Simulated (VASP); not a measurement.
**FeRuC4N4: single point with PBE**

Crystal: FeRuC4N4.

```
CELL_PARAMETERS angstrom
5.88089 0.00000 0.00000
0.00000 5.88089 0.00000
0.00000 0.00000 5.88089
ATOMIC_POSITIONS crystal
Fe 0.00000 0.00000 0.00000
Ru 0.50000 0.50000 0.50000
C 0.19026 0.19026 0.19026
C 0.19026 0.80974 0.80974
C 0.80974 0.19026 0.80974
C 0.80974 0.80974 0.19026
N 0.30512 0.30512 0.30512
N 0.30512 0.69488 0.69488
N 0.69488 0.30512 0.69488
N 0.69488 0.69488 0.30512
```

```json
{
 "Program": "VASP 6.6.1",
 "Task": "single point",
 "Functional": "PBE",
 "Potentials or basis": "VASP PAW PBE potentials, release 64 (Fe_sv, Ru_sv, C, N)",
 "Cutoff": "700 eV",
 "k mesh": "4 × 4 × 4",
 "Occupations": "gaussian, width 0.1 eV",
 "Spin": "collinear spin, ferromagnetic start",
 "Starting moments": "[4.0, 1.0, 0.0, 0.0, 0.0, 0.0, 0.0, 0.0, 0.0, 0.0] μB",
 "Dipole correction": "no",
 "Further INCAR settings": "ALGO = Normal; EDIFF = 1e-06; NBANDS = 49"
}
```

```yaml
Pressure: 0.2 GPa
Largest_force: 2.367 eV/Å
Band_gap_on_the_k_mesh: zero (filled and empty bands overlap)
Net_moment: 2.00 μB per cell
Site_moments: Fe +2.76; Ru -0.90; C -0.05; N +0.06 μB
Valence_electrons_inside_the_program's_atomic_spheres: Fe 13.64; Ru 13.47; C 2.59; N 3.88
```

Forces on the atoms (eV/Å):
```
Fe   0.000  0.000  0.000
Ru   0.000  0.000  0.000
C   -1.082 -1.082 -1.082
C   -1.082  1.082  1.082
C    1.082 -1.082  1.082
C    1.082  1.082 -1.082
N    1.366  1.366  1.366
N    1.366 -1.366 -1.366
N   -1.366  1.366 -1.366
N   -1.366 -1.366  1.366
```

Levels at points of the mesh, in eV from the Fermi level:
Spin up:
```
           k point  band 33  band 34  band 35  band 36  band 37  band 38
(0.00, 0.00, 0.00)    -1.17    -0.66    -0.66     0.70     0.70     0.70
(0.50, 0.00, 0.00)    -1.25    -0.78    -0.32     0.92     1.07     1.07
(0.50, 0.50, 0.00)    -1.19    -0.76    -0.35     0.91     1.06     1.06
(0.50, 0.50, 0.50)    -1.10    -0.57    -0.57     0.83     0.83     0.83
```
Spin down:
| k point | band 30 | band 31 | band 32 | band 33 | band 34 | band 35 | band 36 | band 37 |
| --- | --- | --- | --- | --- | --- | --- | --- | --- |
| (0.00, 0.00, 0.00) | -1.60 | -0.28 | -0.28 | -0.28 | 0.27 | 0.27 | 1.10 | 1.10 |
| (0.50, 0.00, 0.00) | -1.05 | -0.70 | -0.22 | -0.22 | -0.13 | 0.55 | 1.23 | 1.31 |
| (0.50, 0.50, 0.00) | -1.02 | -0.71 | -0.15 | -0.07 | -0.07 | 0.56 | 1.18 | 1.18 |
| (0.50, 0.50, 0.50) | -1.54 | -0.09 | -0.09 | -0.09 | 0.29 | 0.29 | 1.09 | 1.09 |

Run time: 5.9 min on 1 thread of Intel(R) Xeon(R) 6975P-C (Granite Rapids), with other jobs on the host, peak memory 0.67 GiB.

Caveat: a cell with one magnetic atom can't hold antiferromagnetic order, which such compounds often take; forces of over 1 eV/Å act on the atoms, so gaps and moduli don't describe the material at rest. With open d or f shells a metallic result of PBE can be an artefact of self-interaction; +U or a hybrid may open a gap.
